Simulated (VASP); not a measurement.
# Mn (Fm-3m) in VASP: further runs, part 2 of 2

VASP 6.6.1. Earlier steps stand in the parts before.

## (4) Single point, PBE, collinear spin, ferromagnetic start

This run uses another cell than the first one, of 12.20 Å³/atom.

INCAR reads:

```
PREC = Accurate
ENCUT = 520
EDIFF = 1E-6
ISMEAR = 0
SIGMA = 0.05
LREAL = F
LASPH = T
NELM = 150
ALGO = Fast
ISIF = 2
LWAVE = F
LCHARG = F
ISPIN = 2
MAGMOM = 3.5
LORBIT = 11
LMAXMIX = 4
GGA = PE
NBANDS = 16
```

KPOINTS reads:

```
Automatic mesh
0
Gamma
  10 10 10
```

POSCAR reads:

```
Mn
1.0
    0.0000000000      1.8271482587      1.8271482587
    1.8271482587      0.0000000000      1.8271482587
    1.8271482587      1.8271482587      0.0000000000
Mn
1
Direct
    0.0000000000      0.0000000000      0.0000000000
```

Potentials or basis: VASP PAW PBE potentials, release 64 (Mn_pv).

Started as:

```
$ cat potpaw_PBE.64/Mn_pv/POTCAR > POTCAR
$ mpirun -np 1 vasp_std > vasp.out
```

OUTCAR:

```text
PREC = Accurate
   ENCUT = 520
   EDIFF = 1E-6
   ISMEAR = 0
   LREAL = F
   LASPH = T
   NELM = 150
   ISIF = 2
   ISPIN = 2
   LORBIT = 11
   GGA = PE

 ion  position               nearest neighbor table
   1  0.000  0.000  0.000-

  LATTYP: Found a face centered cubic cell.
 ALAT       =     3.6542965174

  Lattice vectors:

 A1 = (   0.0000000000,   1.8271482587,   1.8271482587)
 A2 = (   1.8271482587,   0.0000000000,   1.8271482587)
 A3 = (   1.8271482587,   1.8271482587,   0.0000000000)

Analysis of symmetry for initial positions (statically):
=====================================================================
 Subroutine PRICEL returns:
 Original cell was already a primitive cell.

 Routine SETGRP: Setting up the symmetry group for a
 face centered cubic supercell.

 Subroutine GETGRP returns: Found 48 space group operations
 (whereof 48 operations were pure point group operations)
 out of a pool of 48 trial point group operations.

The static configuration has the point symmetry O_h .

Analysis of symmetry for dynamics (positions and initial velocities):
[... 636 lines left out ...]

 [... further k-points ...]

 spin component 2

 k-point     1 :       0.0000    0.0000    0.0000
  band No.  band energies     occupation
      1     -38.8768      1.00000
      2     -38.8768      1.00000
      3     -38.8768      1.00000
      4       1.0764      1.00000
      5       7.8652      1.00000
      6       7.8652      1.00000
[... 435 lines left out ...]
      5       6.0540      1.00000
      6       8.5380      1.00000
[... 8 lines left out ...]
     15      45.3215      0.00000
     16      45.3968      0.00000

 [... further k-points ...]

------------------------ aborting loop because EDIFF is reached ----------------------------------------

  FORCE on cell =-STRESS in cart. coord.  units (eV):
  Direction    XX          YY          ZZ          XY          YZ          ZX
  --------------------------------------------------------------------------------------
  -------------------------------------------------------------------------------------
  Total       -2.0333209     -2.0333209     -2.0333209      0.0000000      0.0000000      0.0000000
  in kB     -267.0331337   -267.0331337   -267.0331337      0.0000000      0.0000000      0.0000000
  external PRESSURE =    -267.0331337 kB  Pullay stress =       0.0000000 kB

 VOLUME and BASIS-vectors are now :
 -----------------------------------------------------------------------------
  energy-cutoff  :      520.00
  volume of cell :       12.20
      direct lattice vectors                 reciprocal lattice vectors
     0.000000000  1.827148259  1.827148259    -0.273650481  0.273650481  0.273650481
     1.827148259  0.000000000  1.827148259     0.273650481 -0.273650481  0.273650481
     1.827148259  1.827148259  0.000000000     0.273650481  0.273650481 -0.273650481

 POSITION                                       TOTAL-FORCE (eV/Angst)
 -----------------------------------------------------------------------------------
      0.00000      0.00000      0.00000         0.000000     -0.000000      0.000000
 -----------------------------------------------------------------------------------
    total drift:                                0.000000      0.000000      0.000000

  FREE ENERGIE OF THE ION-ELECTRON SYSTEM (eV)
  ---------------------------------------------------
  free  energy   TOTEN  =        -8.7836834825 eV

  energy  without entropy=       -8.7811358776  energy(sigma->0) =       -8.78240968

 total charge

# of ion       s       p       d       tot
------------------------------------------
    1        0.381   6.329   5.043  11.752

 magnetization (x)

# of ion       s       p       d       tot
------------------------------------------
    1       -0.000  -0.001   0.136   0.135
```

stdout:

```text
POSCAR found type information on POSCAR Mn
 POSCAR found :  1 types and       1 ions
 scaLAPACK will be used
 LDA part: xc-table for (Slater+PW92), standard interpolation
 POSCAR, INCAR and KPOINTS ok, starting setup
 FFT: planning ... GRIDC
 FFT: planning ... GRID_SOFT
 FFT: planning ... GRID
 WAVECAR not read
 entering main loop
WARNING in EDDRMM: call to ZHEGV failed, returncode =   6  3     12
WARNING in EDDRMM: call to ZHEGV failed, returncode =   6  3     14
```

Run time: 28 s. Hardware: 1 thread of Intel Xeon 6975P-C (Granite Rapids), shared host; peak memory 0.13 GiB.

What came out:

| Property | Result |
| --- | --- |
| Free energy | -8.7837 eV |
| Pressure | -26.7 GPa |
| Net moment | 0.13 μB per cell |
| Site moments | Mn +0.14 μB |
| Valence electrons inside the program's atomic spheres | Mn 11.75 |

Levels at points of the mesh, in eV from the Fermi level:
Spin up:
```tsv
k point	band 4	band 5	band 6	band 7	band 8	band 9	band 10	band 11
(0.00, 0.00, 0.00)	-7.69	-0.96	-0.96	-0.96	0.37	0.37	20.58	25.52
(0.50, 0.00, 0.00)	-3.93	-1.08	-1.08	0.42	1.38	1.38	7.72	19.43
(0.50, 0.50, 0.00)	-4.01	-3.26	1.30	1.66	1.66	3.13	10.78	14.58
```
Spin down:
| k point | band 3 | band 4 | band 5 | band 6 | band 7 | band 8 | band 9 | band 10 | band 11 | band 12 |
| --- | --- | --- | --- | --- | --- | --- | --- | --- | --- | --- |
| (0.00, 0.00, 0.00) | -47.62 | -7.67 | -0.88 | -0.88 | -0.88 | 0.59 | 0.59 | 20.56 | 25.57 | 25.57 |
| (0.50, 0.00, 0.00) | -47.69 | -3.88 | -0.93 | -0.93 | 0.44 | 1.52 | 1.52 | 7.79 | 19.42 | 24.06 |
| (0.50, 0.50, 0.00) | -47.80 | -3.87 | -3.21 | 1.53 | 1.74 | 1.74 | 3.15 | 10.90 | 14.62 | 14.62 |

Caveat: the cell stands under tension.

## (5) Single point, r2SCAN

This run uses another cell than the first one, of 10.83 Å³/atom.

POSCAR reads:

```
Mn
1.0
    0.0000000000      1.7561332140      1.7561332140
    1.7561332140      0.0000000000      1.7561332140
    1.7561332140      1.7561332140      0.0000000000
Mn
1
Direct
    0.0000000000      0.0000000000      0.0000000000
```

INCAR.step1 reads:

```
SYSTEM = Mn
PREC     = Accurate       ! precision mode
ENCUT    = 520            ! plane-wave cutoff, eV
ISMEAR   = 0              ! smearing method
SIGMA    = 0.05           ! smearing width, eV
LREAL    = .False.        ! projectors in reciprocal space
LASPH    = .True.         ! aspherical terms in the spheres
NELM     = 80             ! most SCF steps
NBANDS   = 12             ! bands
GGA      = PE             ! functional
ALGO     = Normal         ! electronic algorithm
EDIFF    = 1E-4           ! SCF threshold, eV
LWAVE    = .True.         ! write WAVECAR
LCHARG   = .False.        ! write CHGCAR
```

INCAR.step2 reads:

```
SYSTEM = Mn
PREC     = Accurate       ! precision mode
ENCUT    = 520            ! plane-wave cutoff, eV
EDIFF    = 1E-6           ! SCF threshold, eV
ISMEAR   = 0              ! smearing method
SIGMA    = 0.05           ! smearing width, eV
LREAL    = .False.        ! projectors in reciprocal space
LASPH    = .True.         ! aspherical terms in the spheres
NELM     = 80             ! most SCF steps
ALGO     = Normal         ! electronic algorithm
ISIF     = 2              ! what is computed and relaxed
LWAVE    = .False.        ! write WAVECAR
LCHARG   = .False.        ! write CHGCAR
METAGGA  = R2SCAN         ! meta-GGA
LMIXTAU  = .True.       
NBANDS   = 12             ! bands
ISTART   = 1
```

KPOINTS reads:

```
regular mesh
0
Gamma
  20 20 20
  0 0 0
```

Potentials or basis: VASP PAW PBE potentials, release 64 (Mn_pv).

Started as:

```
$ cat potpaw_PBE.64/Mn_pv/POTCAR > POTCAR
$ cp INCAR.step1 INCAR
$ mpirun -np 1 vasp_std > vasp.out
$ cp INCAR.step2 INCAR
$ mpirun -np 1 vasp_std > vasp.out
```

OUTCAR:

```text
SYSTEM = Mn
   PREC = Accurate
   ENCUT = 520
   EDIFF = 1E-6
   ISMEAR = 0
   LREAL = .False.
   LASPH = .True.
   NELM = 80
   ISIF = 2
   METAGGA = R2SCAN
   ISTART = 1

 ion  position               nearest neighbor table
   1  0.000  0.000  0.000-

  LATTYP: Found a face centered cubic cell.
 ALAT       =     3.5122664280

  Lattice vectors:

 A1 = (   0.0000000000,   1.7561332140,   1.7561332140)
 A2 = (   1.7561332140,   0.0000000000,   1.7561332140)
 A3 = (   1.7561332140,   1.7561332140,   0.0000000000)

Analysis of symmetry for initial positions (statically):
=====================================================================
 Subroutine PRICEL returns:
 Original cell was already a primitive cell.

 Routine SETGRP: Setting up the symmetry group for a
 face centered cubic supercell.

 Subroutine GETGRP returns: Found 48 space group operations
 (whereof 48 operations were pure point group operations)
 out of a pool of 48 trial point group operations.

The static configuration has the point symmetry O_h .

Analysis of symmetry for dynamics (positions and initial velocities):
=====================================================================
 Subroutine PRICEL returns:
 Original cell was already a primitive cell.

 Routine SETGRP: Setting up the symmetry group for a
 face centered cubic supercell.

 Subroutine GETGRP returns: Found 48 space group operations
 (whereof 48 operations were pure point group operations)
 out of a pool of 48 trial point group operations.

The dynamic configuration has the point symmetry O_h .

 Subroutine INISYM returns: Found 48 space group operations
 (whereof 48 operations are pure point group operations),
 and found     1 'primitive' translations

----------------------------------------------------------------------------------------

                                     Primitive cell

  volume of cell :      10.8318

  direct lattice vectors                    reciprocal lattice vectors
     0.000000000  1.756133214  1.756133214    -0.284716442  0.284716442  0.284716442
     1.756133214  0.000000000  1.756133214     0.284716442 -0.284716442  0.284716442
     1.756133214  1.756133214  0.000000000     0.284716442  0.284716442 -0.284716442

  length of vectors
     2.483547409  2.483547409  2.483547409     0.493143343  0.493143343  0.493143343

  position of ions in fractional coordinates (direct lattice)
     0.000000000  0.000000000  0.000000000

  ion indices of the primitive-cell ions
   primitive index   ion index
                 1           1

----------------------------------------------------------------------------------------

 KPOINTS: regular mesh

Automatic generation of k-mesh.
 Grid dimensions read from file:
 generate k-points for:   20   20   20

 Generating k-lattice:

  Cartesian coordinates                     Fractional coordinates (reciprocal lattice)
    -0.014235822  0.014235822  0.014235822     0.050000000  0.000000000  0.000000000
     0.014235822 -0.014235822  0.014235822     0.000000000  0.050000000  0.000000000
     0.014235822  0.014235822 -0.014235822     0.000000000  0.000000000  0.050000000

  Length of vectors
     0.024657167  0.024657167  0.024657167

  Shift w.r.t. Gamma in fractional coordinates (k-lattice)
     0.000000000  0.000000000  0.000000000

 Subroutine IBZKPT returns following result:
 ===========================================

 Found    256 irreducible k-points:

 Following reciprocal coordinates:
            Coordinates               Weight
  0.000000  0.000000  0.000000      1.000000
  0.050000  0.000000  0.000000      8.000000
  0.100000  0.000000  0.000000      8.000000
  0.150000  0.000000  0.000000      8.000000
  0.200000  0.000000  0.000000      8.000000
  0.250000  0.000000  0.000000      8.000000
[... 16 lines left out ...]
 -0.400000  0.050000  0.000000     24.000000
 -0.350000  0.050000  0.000000     24.000000
 [... further k-points ...]
   k-points           NKPTS =    256   k-points in BZ     NKDIM =    256   number of bands    NBANDS=     12
   number of dos      NEDOS =    301   number of ions     NIONS =      1
   total plane-waves  NPLWV =   5832
   dimension x,y,z NGX =    18 NGY =   18 NGZ =   18
   dimension x,y,z NGXF=    36 NGYF=   36 NGZF=   36
   ions per type =               1
   NGX,Y,Z   is equivalent  to a cutoff of  12.05, 12.05, 12.05 a.u.
   NGXF,Y,Z  is equivalent  to a cutoff of  24.10, 24.10, 24.10 a.u.
 SYSTEM =  Mn
   PREC   = accura    normal or accurate (medium, high low for compatibility)
   ISTART =      1    job   : 0-new  1-cont  2-samecut
   ICHARG =      0    charge: 1-file 2-atom 10-const
   ISPIN  =      1    spin polarized calculation?
   LNONCOLLINEAR =      F non collinear calculations
   LSORBIT =      F    spin-orbit coupling
   LASPH  =      T    aspherical Exc in radial PAW
   ENCUT  =  520.0 eV  38.22 Ry    6.18 a.u.   4.62  4.62  4.62*2*pi/ulx,y,z
   NELM   =     80;   NELMIN=  2; NELMDL=  0     # of ELM steps
   EDIFF  = 0.1E-05   stopping-criterion for ELM
   LREAL  =      F    real-space projection
   EDIFFG = 0.1E-04   stopping-criterion for IOM
   NSW    =      0    number of steps for IOM
   IBRION =     -1    ionic relax: 0-MD 1-quasi-New 2-CG
   NFREE  =      0    steps in history (QN), initial steepest desc. (CG)
   ISIF   =      2    stress and relaxation
   ISYM   =      2    0-nonsym 1-usesym 2-fastsym
   POTIM  = 0.5000    time-step for ionic-motion
   TEBEG  =    0.0;   TEEND  =   0.0 temperature during run
   PSTRESS=    0.0 pullay stress
   NELECT =      13.0000    total number of electrons
   NUPDOWN=      -1.0000    fix difference up-down
   EMIN   =  10.00;   EMAX   =-10.00  energy-range for DOS
   EFERMI =   0.00;   METHOD = LEGACY
   ISMEAR =     0;   SIGMA  =   0.05  broadening in eV -4-tet -1-fermi 0-gaus
   EFERMI_NEDOS =   21; number of points for ismear=-14 and -15
   IALGO  =     38    algorithm
   IMIX   =      4    mixing-type and parameters
     AMIX     =   0.40;   BMIX     =  1.00
     AMIX_MAG =   1.60;   BMIX_MAG =  1.00
  volume/ion in A,a.u.               =      10.83        73.10
  Fermi-wavevector in a.u.,A,eV,Ry     =   1.739757  3.287663 41.181475  3.026753
  Thomas-Fermi vector in A             =   2.812536
   LORBIT       =      0    0 simple, 1 ext, 2 COOP (PROOUT), +10 PAW based schemes
   METAGGA = R2SCAN    functional components
   LHFCALC =     F    Hartree Fock is set to
   AEXX    =    0.0000 exact exchange contribution
   IVDW    =     0    specifies the selected vdW correction
   LEPSILON=     F    determine dielectric tensor
   LRPA    =     F    only Hartree local field effects (RPA)
 non-spin polarized calculation
 Gauss-broadening in eV      SIGMA  =   0.05
  energy-cutoff  :      520.00
  volume of cell :       10.83
 maximum number of plane-waves:       305
   NGX =  9   NGY =  9   NGZ =  9

 number of electron      12.9999994 magnetization

 Free energy of the ion-electron system (eV)
  ---------------------------------------------------
  ext. energy  EPLUGINS =         0.00000000
  ---------------------------------------------------
  free energy    TOTEN  =       -14.24563167 eV

  energy without entropy =      -14.24391488  energy(sigma->0) =      -14.24477327

 E-fermi :  10.3398     XC(G=0): -15.3565

 val. band max:       10.3393473217   @ k =   0.2500   0.2000   0.0000
 cond. band min:      10.3422934694   @ k =   0.4500   0.2500   0.1000
 fundamental gap:      0.0029461478
 Fermi energy:        10.3397866419

 k-point     1 :       0.0000    0.0000    0.0000
  band No.  band energies     occupation
      1     -39.1760      2.00000
      2     -39.1760      2.00000
      3     -39.1758      2.00000
      4       1.4674      2.00000
      5       9.0549      2.00000
      6       9.0550      2.00000
      7       9.0550      2.00000
      8      10.9465      0.00000
      9      10.9465      0.00000
     10      32.2677      0.00000
     11      38.5589      0.00000
     12      38.5591      0.00000
[... 331 lines left out ...]
 k-point    24 :      -0.3500    0.0500    0.0000
  band No.  band energies     occupation
      1     -39.8194      2.00000
      2     -39.2806      2.00000
      3     -39.2552      2.00000
      4       5.2993      2.00000
      5       8.9824      2.00000
      6       9.1445      2.00000
      7       9.2312      2.00000
      8      11.4766      0.00000
      9      11.9587      0.00000
     10      22.4641      0.00000
     11      31.5780      0.00000
     12      36.3956      0.00000

 [... further k-points ...]

------------------------ aborting loop because EDIFF is reached ----------------------------------------

  FORCE on cell =-STRESS in cart. coord.  units (eV):
  Direction    XX          YY          ZZ          XY          YZ          ZX
  --------------------------------------------------------------------------------------
  -------------------------------------------------------------------------------------
  Total       -0.6766372     -0.6766372     -0.6766372      0.0000000     -0.0000000     -0.0000000
  in kB     -100.0838689   -100.0838689   -100.0838689      0.0000000     -0.0000000     -0.0000000
  external PRESSURE =    -100.0838689 kB  Pullay stress =       0.0000000 kB

 VOLUME and BASIS-vectors are now :
 -----------------------------------------------------------------------------
  energy-cutoff  :      520.00
  volume of cell :       10.83
      direct lattice vectors                 reciprocal lattice vectors
     0.000000000  1.756133214  1.756133214    -0.284716442  0.284716442  0.284716442
     1.756133214  0.000000000  1.756133214     0.284716442 -0.284716442  0.284716442
     1.756133214  1.756133214  0.000000000     0.284716442  0.284716442 -0.284716442

 POSITION                                       TOTAL-FORCE (eV/Angst)
 -----------------------------------------------------------------------------------
      0.00000      0.00000      0.00000         0.000000      0.000000      0.000000
 -----------------------------------------------------------------------------------
    total drift:                                0.000000     -0.000000     -0.000000

  FREE ENERGIE OF THE ION-ELECTRON SYSTEM (eV)
  ---------------------------------------------------
  free  energy   TOTEN  =       -14.2456316679 eV

  energy  without entropy=      -14.2439148780  energy(sigma->0) =      -14.24477327
```

Run time: 71 s. Hardware: 1 thread of Intel Xeon 6975P-C (Granite Rapids), shared host; peak memory 0.14 GiB.

Results:

- Free energy: -14.2456 eV
- Pressure: -10.0 GPa
- Band gap on the k mesh: zero (an odd number of electrons rules out a gap without spin polarisation)

Levels at points of the mesh, in eV from the Fermi level:
| k point | band 5 | band 6 | band 7 | band 8 | band 9 | band 10 |
| --- | --- | --- | --- | --- | --- | --- |
| (0.00, 0.00, 0.00) | -1.28 | -1.28 | -1.28 | 0.61 | 0.61 | 21.93 |
| (0.50, 0.00, 0.00) | -1.31 | -1.31 | 0.24 | 1.69 | 1.69 | 9.21 |
| (0.50, 0.50, 0.00) | -4.17 | 1.76 | 1.93 | 1.93 | 3.43 | 12.53 |

Caveat: the cell stands under tension; the PAW data sets were made with another functional, which shifts forces and pressure a little; the run has no spin polarisation. Spin polarisation is off, so any magnetic state and its effect on volume and gap are missing.

## (6) Summary

```tsv
level	spin	cell	k mesh	gap on the mesh (eV)	pressure (GPa)	moment (μB)
PBE	collinear	a = 2.477 Å, angles 60.0°, 1 atom	10 × 10 × 10	none	0.0	0.11
PBE	collinear	a = 2.495 Å, angles 60.0°, 1 atom	10 × 10 × 10	none	-5.7	0.11
PBE	collinear, ferromagnetic start	a = 2.584 Å, angles 60.0°, 1 atom	10 × 10 × 10	none	-26.7	0.13
r2SCAN	off	a = 2.484 Å, angles 60.0°, 1 atom	20 × 20 × 20	none	-10.0	-
```

Alike in all rows: task single point; potentials or basis VASP PAW PBE potentials, release 64 (Mn_pv); cutoff (eV) 520; smearing gaussian 0.05 eV.

Caveats: the cell stands under tension (at least some runs); the PAW data sets were made with another functional, which shifts forces and pressure a little (at least some runs).

Absolute energies hang on the potentials; compare differences alone.

The gap in the log of VASP goes by the Fermi energy; the results here count the filled bands.